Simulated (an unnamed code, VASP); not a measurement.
# Hf5F: VASP beside the unnamed code

```xyz
6
Lattice="5.2830 0.0000 0.0000 0.0000 5.2830 0.0000 0.0000 0.0000 5.2830" Properties=species:S:1:pos:R:3 pbc="T T T"
Hf    1.4404    1.4404    1.4404
Hf    3.8426    3.8426    1.4404
Hf    3.8426    1.4404    3.8426
Hf    1.4404    3.8426    3.8426
Hf    0.0000    0.0000    0.0000
F     2.6415    2.6415    2.6415
```

Alike in both runs: functional PBE; k mesh 8 × 8 × 8; occupations gaussian, width 0.1 eV; no spin polarisation.

The unnamed code relaxed the structure, and its values are those at the end. VASP's run is a single point on that final structure, the one shown.

|  | VASP | unnamed code |
| --- | --- | --- |
| version | VASP 6.6.1 | unnamed code |
| potentials or method | VASP PAW PBE potentials, release 64 (Hf_pv, F) | scalar-relativistic, plane waves, PAW |
| plane-wave cutoff (eV) | 520 | 420 |
| valence electrons in the cell | 57 | 137 |

The unnamed code gave:

| Quantity | Value |
| --- | --- |
| gap on the k mesh at the Fermi level (eV) | none |
| pressure (GPa) | 0.0 |
| rms of the force components (eV/Å) | 0.000 |

Question: Estimate VASP's values.

Answer: gap on the k mesh at the Fermi level (eV): none; pressure (GPa): -0.7; rms of the force components (eV/Å): 0.041.

A gap of «none» marks a metal or a gap that the smearing closes. VASP's potentials hold 57 valence electrons a cell and the unnamed code's 137, so a difference there can come from the potentials and not from the codes.

Neither program's run includes spin-orbit coupling.

Cost of the runs:

|  | VASP | unnamed code |
| --- | --- | --- |
| wall time | not given | 276 s |
| run on | 1 core | 1 thread |
| processor | Intel Xeon 6975P-C (Granite Rapids) | Arm Neoverse V1 |
| launch command | `mpirun -np 1 vasp_std > vasp.out` | `dft run input.yaml --threads 1 --pin off --max-ram 2560MiB --backend cpu --events-out ev --progress --plain --runs-dir out` |

Each run was timed once on a host shared with other jobs, which can slow it. The unnamed code's time covers its whole relaxation, of 4 steps. The unnamed code was a development build.
